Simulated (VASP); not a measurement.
# CuAu (P4/mmm) in VASP: single point with revPBE

Aim: the single point of CuAu with revPBE.

Everything below comes from runs of VASP 6.6.1. Logs are shortened: lines on timing, memory, paths and dates and some standing lists are left out, and cuts for length are marked.

**1. The cell of the first run**

It takes space group P4/mmm (No. 123, tetragonal). The conventional cell has a = 2.811 Å, b = 2.811 Å, c = 3.685 Å, α = 90.00°, β = 90.00°, γ = 90.00°. Cu (site symmetry 4/mmm) has 8 Au at 2.71 Å and 6 Cu at 2.81 to 3.69 Å within 3.7 Å. Au (site symmetry 4/mmm) has 8 Cu at 2.71 Å and 6 Au at 2.81 to 3.69 Å within 3.7 Å.

**2. Single point, revPBE**

Input file INCAR:

```
SYSTEM = CuAu
ALGO = Normal
EDIFF = 1E-6
ENCUT = 600
GGA = RE
GGA_COMPAT = .FALSE.
ISIF = 2
ISMEAR = 1
LASPH = .TRUE.
LCHARG = .FALSE.
LREAL = .FALSE.
LWAVE = .FALSE.
NBANDS = 18
NELM = 120
PREC = Accurate
SIGMA = 0.1
```

Input file KPOINTS:

```
k-points
0
G
  6 6 4
  0 0 0
```

Input file POSCAR:

```
CuAu
1.0
    2.8107494600      0.0000000000      0.0000000000
    0.0000000000      2.8107494600      0.0000000000
    0.0000000000      0.0000000000      3.6850000000
Cu Au
1 1
Direct
    0.5000000000      0.5000000000      0.5000000000
    0.0000000000      0.0000000000      0.0000000000
```

Potentials or basis: VASP PAW PBE potentials, release 64 (Cu, Au).

Command:

```sh
> cat potpaw_PBE.64/Cu/POTCAR potpaw_PBE.64/Au/POTCAR > POTCAR
> mpirun -np 1 vasp_std > vasp.out
```

OUTCAR:

```text
SYSTEM = CuAu
   EDIFF = 1E-6
   ENCUT = 600
   GGA = RE
   ISIF = 2
   ISMEAR = 1
   LASPH = .TRUE.
   LREAL = .FALSE.
   NELM = 120
   PREC = Accurate

 ion  position               nearest neighbor table
   1  0.500  0.500  0.500-   2 2.71   2 2.71   2 2.71   2 2.71   2 2.71   2 2.71   2 2.71   2 2.71

   2  0.000  0.000  0.000-   1 2.71   1 2.71   1 2.71   1 2.71   1 2.71   1 2.71   1 2.71   1 2.71

  LATTYP: Found a simple tetragonal cell.
 ALAT       =     2.8107494600
 C/A-ratio  =     1.3110382311

  Lattice vectors:

 A1 = (   2.8107494600,   0.0000000000,   0.0000000000)
 A2 = (   0.0000000000,   2.8107494600,   0.0000000000)
 A3 = (   0.0000000000,   0.0000000000,   3.6850000000)

Analysis of symmetry for initial positions (statically):
=====================================================================
 Subroutine PRICEL returns:
 Original cell was already a primitive cell.

 Routine SETGRP: Setting up the symmetry group for a
 simple tetragonal supercell.

 Subroutine GETGRP returns: Found 16 space group operations
 (whereof 16 operations were pure point group operations)
 out of a pool of 16 trial point group operations.

The static configuration has the point symmetry D_4h.

Analysis of symmetry for dynamics (positions and initial velocities):
=====================================================================
 Subroutine PRICEL returns:
 Original cell was already a primitive cell.

 Routine SETGRP: Setting up the symmetry group for a
 simple tetragonal supercell.

 Subroutine GETGRP returns: Found 16 space group operations
 (whereof 16 operations were pure point group operations)
 out of a pool of 16 trial point group operations.

The dynamic configuration has the point symmetry D_4h.

 Subroutine INISYM returns: Found 16 space group operations
 (whereof 16 operations are pure point group operations),
 and found     1 'primitive' translations

----------------------------------------------------------------------------------------

                                     Primitive cell

  volume of cell :      29.1127

  direct lattice vectors                    reciprocal lattice vectors
     2.810749460  0.000000000  0.000000000     0.355776996  0.000000000  0.000000000
     0.000000000  2.810749460  0.000000000     0.000000000  0.355776996  0.000000000
     0.000000000  0.000000000  3.685000000     0.000000000  0.000000000  0.271370421

  length of vectors
     2.810749460  2.810749460  3.685000000     0.355776996  0.355776996  0.271370421

  position of ions in fractional coordinates (direct lattice)
     0.500000000  0.500000000  0.500000000
     0.000000000  0.000000000  0.000000000

  ion indices of the primitive-cell ions
   primitive index   ion index
                 1           1
                 2           2

----------------------------------------------------------------------------------------

 KPOINTS: k-points

Automatic generation of k-mesh.
 Grid dimensions read from file:
 generate k-points for:    6    6    4

 Generating k-lattice:

  Cartesian coordinates                     Fractional coordinates (reciprocal lattice)
     0.059296166  0.000000000  0.000000000     0.166666667  0.000000000  0.000000000
     0.000000000  0.059296166  0.000000000     0.000000000  0.166666667  0.000000000
     0.000000000  0.000000000  0.067842605     0.000000000  0.000000000  0.250000000

  Length of vectors
     0.059296166  0.059296166  0.067842605

  Shift w.r.t. Gamma in fractional coordinates (k-lattice)
     0.000000000  0.000000000  0.000000000

 Subroutine IBZKPT returns following result:
 ===========================================

 Found     30 irreducible k-points:

 Following reciprocal coordinates:
            Coordinates               Weight
  0.000000  0.000000  0.000000      1.000000
  0.166667  0.000000  0.000000      4.000000
  0.333333  0.000000  0.000000      4.000000
  0.500000  0.000000  0.000000      2.000000
  0.166667  0.166667  0.000000      4.000000
  0.333333  0.166667  0.000000      8.000000
[... 16 lines left out ...]
  0.333333  0.000000  0.500000      4.000000
  0.500000  0.000000  0.500000      2.000000
 [... further k-points ...]
   k-points           NKPTS =     30   k-points in BZ     NKDIM =     30   number of bands    NBANDS=     18
   number of dos      NEDOS =    301   number of ions     NIONS =      2
   total plane-waves  NPLWV =  17280
   dimension x,y,z NGX =    24 NGY =   24 NGZ =   30
   dimension x,y,z NGXF=    48 NGYF=   48 NGZF=   60
   ions per type =               1   1
   NGX,Y,Z   is equivalent  to a cutoff of  14.20, 14.20, 13.53 a.u.
   NGXF,Y,Z  is equivalent  to a cutoff of  28.39, 28.39, 27.07 a.u.
 SYSTEM =  CuAu
   PREC   = accura    normal or accurate (medium, high low for compatibility)
   ISTART =      0    job   : 0-new  1-cont  2-samecut
   ICHARG =      2    charge: 1-file 2-atom 10-const
   ISPIN  =      1    spin polarized calculation?
   LNONCOLLINEAR =      F non collinear calculations
   LSORBIT =      F    spin-orbit coupling
   LASPH  =      T    aspherical Exc in radial PAW
   ENCUT  =  600.0 eV  44.10 Ry    6.64 a.u.   5.61  5.61  7.36*2*pi/ulx,y,z
   NELM   =    120;   NELMIN=  2; NELMDL= -5     # of ELM steps
   EDIFF  = 0.1E-05   stopping-criterion for ELM
   LREAL  =      F    real-space projection
   EDIFFG = 0.1E-04   stopping-criterion for IOM
   NSW    =      0    number of steps for IOM
   IBRION =     -1    ionic relax: 0-MD 1-quasi-New 2-CG
   NFREE  =      0    steps in history (QN), initial steepest desc. (CG)
   ISIF   =      2    stress and relaxation
   ISYM   =      2    0-nonsym 1-usesym 2-fastsym
   POTIM  = 0.5000    time-step for ionic-motion
   TEBEG  =    0.0;   TEEND  =   0.0 temperature during run
   PSTRESS=    0.0 pullay stress
   NELECT =      22.0000    total number of electrons
   NUPDOWN=      -1.0000    fix difference up-down
   EMIN   =  10.00;   EMAX   =-10.00  energy-range for DOS
   EFERMI =   0.00;   METHOD = LEGACY
   ISMEAR =     1;   SIGMA  =   0.10  broadening in eV -4-tet -1-fermi 0-gaus
   EFERMI_NEDOS =   21; number of points for ismear=-14 and -15
   IALGO  =     38    algorithm
   IMIX   =      4    mixing-type and parameters
     AMIX     =   0.40;   BMIX     =  1.00
     AMIX_MAG =   1.60;   BMIX_MAG =  1.00
  volume/ion in A,a.u.               =      14.56        98.23
  Fermi-wavevector in a.u.,A,eV,Ry     =   1.491152  2.817868 30.253005  2.223533
  Thomas-Fermi vector in A             =   2.603843
   LORBIT       =      0    0 simple, 1 ext, 2 COOP (PROOUT), +10 PAW based schemes
   GGA     = RE    functional components
   LHFCALC =     F    Hartree Fock is set to
   AEXX    =    0.0000 exact exchange contribution
   IVDW    =     0    specifies the selected vdW correction
   LEPSILON=     F    determine dielectric tensor
   LRPA    =     F    only Hartree local field effects (RPA)
 non-spin polarized calculation
 Methfessel and Paxton  Order N= 1 SIGMA  =   0.10
  energy-cutoff  :      600.00
  volume of cell :       29.11
 maximum number of plane-waves:       991
 NGX is ok and might be reduce to    24

 number of electron      22.0000014 magnetization

 Free energy of the ion-electron system (eV)
  ---------------------------------------------------
  ext. energy  EPLUGINS =         0.00000000
  ---------------------------------------------------
  free energy    TOTEN  =        -6.11964679 eV

  energy without entropy =       -6.11632729  energy(sigma->0) =       -6.11854029

 E-fermi :   8.8426     XC(G=0): -12.5862

 val. band max:        8.8157883163   @ k =   0.5000   0.1667   0.2500
 cond. band min:       8.8495000781   @ k =   0.3333   0.1667   0.5000
 fundamental gap:      0.0337117618
 Fermi energy:         8.8426044567

 k-point     1 :       0.0000    0.0000    0.0000
  band No.  band energies     occupation
      1      -0.9275      2.00000
      2       2.2277      2.00000
      3       2.3721      2.00000
      4       4.7599      2.00000
      5       4.7599      2.00000
      6       5.8239      2.00000
[... 10 lines left out ...]
     17      25.6472      0.00000
     18      26.2016      0.00000

 k-point     2 :       0.1667    0.0000    0.0000
  band No.  band energies     occupation
      1      -0.3012      2.00000
      2       2.4770      2.00000
      3       2.7944      2.00000
      4       4.3824      2.00000
      5       4.9054      2.00000
      6       5.5564      2.00000
[... 10 lines left out ...]
     17      26.1180      0.00000
     18      27.9925      0.00000

 k-point     3 :       0.3333    0.0000    0.0000
  band No.  band energies     occupation
      1       1.2020      2.00000
      2       2.9744      2.00000
      3       3.6311      2.00000
      4       3.8792      2.00000
      5       5.0058      2.00000
      6       5.2683      2.00000
[... 10 lines left out ...]
     17      23.2703      0.00000
     18      26.1293      0.00000

 k-point     4 :       0.5000    0.0000    0.0000
  band No.  band energies     occupation
      1       2.1345      2.00000
      2       3.2812      2.00000
      3       3.4665      2.00000
      4       4.3465      2.00000
      5       4.7365      2.00000
      6       5.5287      2.00000
[... 375 lines left out ...]
      4       4.9782      2.00000
      5       4.9976      2.00000
      6       5.0554      2.00000
[... 10 lines left out ...]
     17      24.4769      0.00000
     18      27.2450      0.00000

 k-point    23 :       0.3333    0.0000    0.5000
  band No.  band energies     occupation
      1       2.0469      2.00000
      2       2.1693      2.00000
      3       4.6497      2.00000
      4       4.7251      2.00000
      5       4.8207      2.00000
      6       4.9932      2.00000
[... 10 lines left out ...]
     17      25.7497      0.00000
     18      27.0043      0.00000

 k-point    24 :       0.5000    0.0000    0.5000
  band No.  band energies     occupation
      1       1.8795      2.00000
      2       2.1986      2.00000
      3       4.3374      2.00000
      4       4.7398      2.00000
      5       4.7509      2.00000
      6       6.1406      2.00000
[... 10 lines left out ...]
     17      25.0982      0.00000
     18      27.8536      0.00000

 [... further k-points ...]

------------------------ aborting loop because EDIFF is reached ----------------------------------------

  FORCE on cell =-STRESS in cart. coord.  units (eV):
  Direction    XX          YY          ZZ          XY          YZ          ZX
  --------------------------------------------------------------------------------------
  -------------------------------------------------------------------------------------
  Total        1.7250089      1.7250089      1.1142563      0.0000000      0.0000000      0.0000000
  in kB       94.9336446     94.9336446     61.3216598      0.0000000      0.0000000      0.0000000
  external PRESSURE =      83.7296497 kB  Pullay stress =       0.0000000 kB

 VOLUME and BASIS-vectors are now :
 -----------------------------------------------------------------------------
  energy-cutoff  :      600.00
  volume of cell :       29.11
      direct lattice vectors                 reciprocal lattice vectors
     2.810749460  0.000000000  0.000000000     0.355776996  0.000000000  0.000000000
     0.000000000  2.810749460  0.000000000     0.000000000  0.355776996  0.000000000
     0.000000000  0.000000000  3.685000000     0.000000000  0.000000000  0.271370421

 POSITION                                       TOTAL-FORCE (eV/Angst)
 -----------------------------------------------------------------------------------
      1.40537      1.40537      1.84250         0.000000      0.000000      0.000000
      0.00000      0.00000      0.00000         0.000000      0.000000      0.000000
 -----------------------------------------------------------------------------------
    total drift:                                0.000000      0.000000     -0.000000

  FREE ENERGIE OF THE ION-ELECTRON SYSTEM (eV)
  ---------------------------------------------------
  free  energy   TOTEN  =        -6.1196467931 eV

  energy  without entropy=       -6.1163272934  energy(sigma->0) =       -6.11854029
```

It took 14 s on 1 thread of Intel Xeon Platinum 8259CL at 2.50GHz (Skylake/Cascade Lake), shared host; peak memory 0.16 GiB.

What came out:

| Item | Value |
| --- | --- |
| Free energy | -6.1196 eV |
| Pressure | 8.4 GPa |
| Band gap on the k mesh | zero (bands 11 and 12 overlap by 7.40 eV) |

Caveat: the k points lie up to 0.43 Å⁻¹ apart, too coarse for converged energies and pressures of a metal; the PAW data sets were made with another functional, which shifts forces and pressure a little; spin-orbit coupling is left out, which moves the levels of the heavy elements.

The gap in the log of VASP goes by the Fermi energy; the results here count the filled bands.